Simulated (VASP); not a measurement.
The system is Cl.

```
Cl
1.0
     2.51233    0.00000    0.00000
    -1.25617    2.17574    0.00000
     0.00000    0.00000    4.06998
Cl
2
Cartesian
  0.0000 1.4505 1.0175
  1.2562 0.7252 3.0525
```

| Quantity | Value |
| --- | --- |
| Program | VASP 6.6.1 |
| Task | relaxation of cell and atoms |
| Functional | PBE |
| Potentials or basis | VASP PAW PBE potentials, release 64 (Cl) |
| Cutoff | 600 eV |
| k mesh | 19 × 19 × 10 |
| Occupations | fermi-dirac, width 0.03 eV |
| Spin | no spin polarisation |

At the start: pressure 97.1 GPa; volume 11.12 Å³/atom.

Problem. How do energy, volume and symmetry change on relaxing?

Solution. Over 32 steps the energy falls by 1902.9 meV/atom and the volume is 22.46 Å³/atom (+101.9 %); space group P6_3/mmc (No. 194, to 0.1 Å) before and after.

The path:
```tsv
step	energy change (eV)	largest force (eV/Å)	pressure (GPa)	volume (Å³)
1	0.0000	0.0000	97.14	22.25
2	-3.2927	0.0000	-3.35	51.79
3	-3.3869	0.0000	2.42	40.10
4	-3.4039	0.0000	-0.73	44.06
5	-3.4065	0.0000	-0.09	43.05
6	-3.4063	0.0000	0.28	42.54
7	-3.4065	0.0000	0.26	42.54
8	-3.4079	0.0000	0.25	42.55
9	-3.4139	0.0000	0.22	42.55
10	-3.4373	0.0000	0.17	42.55
11	-3.5152	0.0000	0.10	42.48
12	-3.6926	0.0000	0.76	42.06
13	-3.6679	0.0000	7.15	39.98
14	-3.7664	0.0000	3.61	41.07
15	-3.7682	0.0000	3.39	41.14
16	-3.7684	0.0000	3.39	41.14
17	-3.7690	0.0000	3.39	41.17
18	-3.7700	0.0000	3.39	41.23
19	-3.7714	0.0000	3.40	41.34
20	-3.7724	0.0000	3.41	41.55
21	-3.7744	0.0000	3.29	41.65
22	-3.7798	0.0000	2.95	41.93
23	-3.7891	0.0000	2.30	42.51
24	-3.8014	0.0000	1.14	43.67
25	-3.8030	0.0000	-0.81	46.07
26	-3.8058	0.0000	-0.03	45.03
27	-3.8058	0.0000	0.03	44.96
28	-3.8058	0.0000	0.01	44.96
29	-3.8058	0.0000	0.03	44.95
30	-3.8058	0.0000	0.03	44.93
31	-3.8058	0.0000	0.02	44.90
32	-3.8058	0.0000	0.02	44.92
```

Final structure:
```
Cl
1.0
     3.62277    0.00000    0.00000
    -1.81138    3.13741    0.00000
     0.00000    0.00000    3.95215
Cl
2
Direct
  0.33333 0.66667 0.25000
  0.66667 0.33333 0.75000
```

Caveat: the volume moved by over 15 % at a fixed basis, so the end points are rough.

The PBE cell relaxation behind this (2 atoms in its input) needed 10 min of wall time on one MPI rank of Intel Xeon Platinum 8488C (Sapphire Rapids). Launch command: `mpirun -np 1 vasp_std > vasp.out`. The host was shared with other jobs.
